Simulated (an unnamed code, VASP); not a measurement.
**Two plane-wave programs on LiSi3N2**

```
CELL_PARAMETERS angstrom
2.34959 1.35654 5.08324
-2.34959 1.35654 5.08324
0.00000 -2.71307 5.08324
ATOMIC_POSITIONS crystal
Li 0.00000 0.00000 0.00000
Si 0.00000 0.50000 0.00000
Si 0.50000 0.00000 0.00000
Si 0.00000 0.00000 0.50000
N 0.74849 0.74849 0.74849
N 0.25151 0.25151 0.25151
```

Change from the starting cell: species swapped into the Y2Al3Fe type (R-3m, No. 166).

Alike in both runs: functional PBE; k mesh 12 × 12 × 12; occupations gaussian, width 0.1 eV; no spin polarisation.

The unnamed code relaxed the structure, and its values are those at the end. VASP's run is a single point on that final structure, the one shown.

```csv
,VASP,unnamed code
version,VASP 6.6.1,unnamed code
potentials or method,"VASP PAW PBE potentials, release 64 (Li_sv, Si, N)","scalar-relativistic, plane waves, PAW"
plane-wave cutoff (eV),520,420
valence electrons in the cell,25,25
```

```tsv
	VASP	unnamed code	unnamed code less VASP
gap on the k mesh at the Fermi level (eV)	none	none	-
rms of the force components (eV/Å)	0.012	0.002	-0.0104
```

A gap of «none» marks a metal or a gap that the smearing closes. With one functional, cell and mesh, what is left measures potentials, basis and numerics.

Noted on VASP's run: the cutoff is under 1.25 times that of the potentials, so the pressure is a little rough.

How long it took:

- unnamed code: 185 s of wall time on 1 thread of an AMD EPYC (Zen 3), started by `dft run input.yaml --threads 1 --pin off --max-ram 2560MiB --backend cpu --events-out ev --progress --plain --runs-dir out`.

Each time is that of a single run on a host shared with other jobs, which can slow it. The unnamed code's time covers its whole relaxation, of 4 steps. The unnamed code was a development build. These times show the scale of the cost.
